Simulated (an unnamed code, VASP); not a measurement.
# One calculation of MgSi7O15, two programs

```
Si Mg O
1.0
     0.00000    5.08139    7.09441
     5.08139    0.00000    7.09441
     5.08139    5.08139    0.00000
Si Mg O
7 1 15
Cartesian
  3.6582 3.6234 3.5171
  8.6279 8.5674 10.5623
  5.1958 0.8300 4.0567
  3.9542 6.0269 5.3026
  6.0509 3.7255 9.0558
  6.0771 9.4136 8.8781
  1.5727 1.6700 -0.1730
  5.4489 6.5373 7.5716
  4.6097 4.4792 2.5294
  4.5693 3.1364 9.3238
  6.0162 6.3294 12.5307
  3.3762 4.5466 4.8289
  9.3979 9.6789 11.5197
  6.3875 3.2368 7.4945
  6.1517 8.1984 7.8842
  1.1028 0.7135 1.0372
  5.8294 5.4102 9.5145
  2.2005 3.2372 2.8794
  7.2504 9.2481 10.0497
  5.4742 5.9816 5.7425
  3.1982 6.5025 6.7465
  4.3557 2.1601 3.7215
  8.4570 7.1553 11.3345
```

Alike in both runs: functional PBE; k mesh 1 × 1 × 1; occupations fermi-dirac, width 0.01 eV; no spin polarisation.

The unnamed code relaxed the structure, and its values are those at the end. VASP's run is a single point on that final structure, the one shown.

|  | VASP | unnamed code |
| --- | --- | --- |
| version | VASP 6.6.1 | unnamed code |
| potentials or method | VASP PAW PBE potentials, release 64 (Si, Mg, O) | plane-wave PAW DFT |
| plane-wave cutoff (eV) | 520 | 420 |
| valence electrons in the cell | 120 | 128 |

```tsv
	VASP	unnamed code	unnamed code less VASP
rms of the force components (eV/Å)	0.031	0.004	-0.0268
```

VASP's potentials hold 120 valence electrons a cell and the unnamed code's 128, so a difference there can come from the potentials and not from the codes.

Time and hardware:

|  | unnamed code | VASP |
| --- | --- | --- |
| wall time | 38 s | not given |
| run on | 8 threads | 1 core |
| processor | Intel Xeon at 2.5 GHz (Skylake/Cascade Lake) | Intel Xeon 8259CL |
| launch command | `dft run input.yaml --threads 8 --pin off --max-ram 19783MiB --backend cpu --events-out ev --progress --plain --runs-dir out` | `mpirun -np 1 vasp_gam > vasp.out` |

Each time is that of a single run on a host shared with other jobs, which can slow it. The unnamed code's time covers its whole relaxation, of 20 steps. The unnamed code was a development build.
